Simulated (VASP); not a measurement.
Set up this calculation in VASP 6.6.1, as the native input.

| Property | Result |
| --- | --- |
| Task | single point |
| Functional | PBEsol |
| Potentials or basis | VASP PAW PBE potentials, release 64 (Mg, F) |
| Cutoff | 520 eV |
| k mesh | 2 × 2 × 2, shifted |
| Occupations | fermi-dirac, width 0.1034 eV |
| Spin | no spin polarisation |
| Dipole correction | no |
| Further INCAR settings | LREAL = Auto; ALGO = Normal; EDIFF = 1e-07; NBANDS = 63 |

The structure of MgF2 lies in POSCAR:

```
MgF2
1.0
    0.0000000000     -4.6821135529      3.0555874460
   -4.6821135529      0.0000000000      3.0555874460
   -4.6821135529     -4.6821135529     -3.0555874460
Mg F
6 12
Direct
    0.2965236596      0.2951048559      0.6744145606
    0.6683502478      0.6537858851      0.3358917354
    0.0105652345     -0.0235157416      0.0073074632
    0.3535287089      0.3099407016      0.1553972223
    0.7055918765      0.6359878405      0.8279907500
    1.0001354268      0.9621698803      0.5126298917
    0.2082241533      0.2092634275      0.4875366315
    0.6730466317      0.6477678770      0.0886527504
    0.9188310177      0.8710256841      0.7905444406
    0.1162282530      0.6132965052      0.1789036322
    0.3655737563      0.9349228269      0.8384544964
    0.7072612728      0.3374545647      0.5248380633
    0.1209574606      0.1336728720      0.1595278342
    0.4766024742      0.4059337482      0.8507613177
    0.7267435315      0.8100870890      0.5369842558
    0.6461716399      0.0289898977      0.1818838859
    0.9650708578      0.2921892703      0.8594521709
    0.2786706244      0.6734534461      0.4511585353
```

This cell differs from its parent crystal: dynamics (nvt langevin) at 1200 K, volume x 1.04, from the last frame before.

The input as run:

INCAR

```
  ALGO = Normal
  EDIFF = 1E-7
  ENCUT = 520
  GGA = PS
  ISIF = 2
  ISMEAR = -1
  LASPH = T
  LCHARG = F
  LREAL = Auto
  LWAVE = F
  NBANDS = 63
  NELM = 100
  PREC = Accurate
  SIGMA = 0.1034
```

KPOINTS

```
Automatic mesh
0
Gamma
  2 2 2
  0.5 0.5 0.5
```

Potentials or basis: VASP PAW PBE potentials, release 64 (Mg, F).

Run with:

```sh
$ cat potpaw_PBE.64/Mg/POTCAR potpaw_PBE.64/F/POTCAR > POTCAR
$ mpirun -np 1 vasp_std > vasp.out
```

It gave:

| Quantity | Value |
| --- | --- |
| Pressure | 2.9 GPa |
| Largest force | 3.628 eV/Å |
| Band gap on the k mesh | 6.91 eV, direct |

Caveat: the k points lie up to 0.61 Å⁻¹ apart; the PAW data sets were made with another functional, which shifts forces and pressure a little.

Wall time 2 min on 1 thread of Intel(R) Xeon(R) Platinum 8259CL CPU @ 2.50GHz (Skylake/Cascade Lake) (shared host), peak memory 0.29 GiB.
